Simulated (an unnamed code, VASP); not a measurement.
**Si in VASP and in the unnamed code**

```xyz
4
Lattice="3.8377 0.0000 0.0000 -1.9189 3.3236 0.0000 0.0000 0.0000 6.2781" Properties=species:S:1:pos:R:3 pbc="T T T"
Si    0.0000    2.2157   -0.0040
Si    1.9189    1.1079    3.1351
Si    0.0000    2.2157    2.3520
Si    1.9189    1.1079    5.4911
```

Alike in both runs: task single point; functional r2SCAN; k mesh 9 × 9 × 4; no spin polarisation.

|  | VASP | unnamed code |
| --- | --- | --- |
| version | VASP 6.6.1 | unnamed code |
| potentials or method | VASP PAW PBE potentials, release 64 (Si) | scalar-relativistic, plane waves, PAW |
| plane-wave cutoff (eV) | 550 | 500 |
| occupations | gaussian, width 0.01 eV | fixed |
| valence electrons in the cell | 16 | 16 |

The unnamed code gave:

```
gap on the k mesh at the Fermi level (eV) : 0.60
least direct gap on the mesh (eV)         : 1.26
```

Task: Estimate VASP's values.

Result: gap on the k mesh at the Fermi level (eV): 0.61; least direct gap on the mesh (eV): 1.28.

VASP's potentials were made for PBE, not for r2SCAN.

How long it took:

|  | VASP | unnamed code |
| --- | --- | --- |
| wall time | not given | 3.5 s |
| run on | 1 core | 4 threads |
| processor | Intel Xeon 8481C | Arm Neoverse V1 |
| launch command | `mpirun -np 1 vasp_std > vasp.out` | `dft run input.yaml --threads 4 --pin off --max-ram 10240MiB --backend cpu --events-out ev --progress --plain --runs-dir out` |

Each run was timed once on a host shared with other jobs, which can slow it. A run may also have computed things that aren't shown. The unnamed code was a development build. These times show the scale of the cost.
